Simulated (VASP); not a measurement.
**HfTeS: single point with LDA**

Crystal: HfTeS.

```
Hf Te S
1.0
     3.17334    0.00000    0.00000
    -1.58667    2.74819    0.00000
     0.00000    0.00000    5.61920
Hf Te S
1 1 1
Direct
  0.33333 0.66667 0.02728
  0.00000 0.00000 0.67279
  0.66667 0.33333 0.29994
```

```
Program                : VASP 6.6.1
Task                   : single point
Functional             : LDA
Potentials or basis    : VASP PAW LDA potentials, release 64 (Hf_pv, Te, S)
Cutoff                 : 500 eV
k mesh                 : 6 × 6 × 4
Occupations            : fermi-dirac, width 0.05 eV
Spin                   : no spin polarisation
Dipole correction      : no
Further INCAR settings : ALGO = Normal; EDIFF = 1e-06; NBANDS = 18
```

The pressure is 40.8 GPa, the largest force is 0.090 eV/Å and the band gap on the k mesh is zero (band 11 reaches 12.16 eV, above the bottom of band 12 at 10.02 eV).

Forces in eV/Å, atoms in the order of the input:
```
Hf   0.000  0.000  0.047
Te   0.000  0.000 -0.090
S    0.000  0.000  0.043
```

Stress tensor (GPa, compression positive):
```
40.61  0.00  0.00
 0.00 40.61  0.00
 0.00  0.00 41.10
```

Levels at points of the mesh, in eV from the Fermi level:
| k point | band 7 | band 8 | band 9 | band 10 | band 11 | band 12 | band 13 | band 14 | band 15 | band 16 |
| --- | --- | --- | --- | --- | --- | --- | --- | --- | --- | --- |
| (0.00, 0.00, 0.00) | -2.81 | -2.81 | -0.81 | 0.97 | 1.45 | 1.45 | 2.44 | 2.44 | 3.96 | 3.96 |
| (0.50, 0.00, 0.00) | -5.93 | -4.36 | -3.34 | -3.04 | -1.32 | -0.69 | 3.28 | 5.59 | 5.71 | 6.16 |
| (0.00, 0.00, 0.50) | -4.26 | -2.62 | -2.62 | 0.85 | 0.85 | 1.66 | 1.66 | 2.25 | 6.06 | 6.22 |
| (0.50, 0.00, 0.50) | -7.26 | -4.69 | -3.91 | -1.95 | -0.41 | 0.30 | 3.02 | 3.99 | 4.52 | 5.58 |

Wall time 23 s on 1 thread of AMD EPYC 7R13, with other jobs on the host, peak memory 0.13 GiB.

Caveat: the k points lie up to 0.38 Å⁻¹ apart; spin-orbit coupling is left out, which moves the levels of the heavy elements.
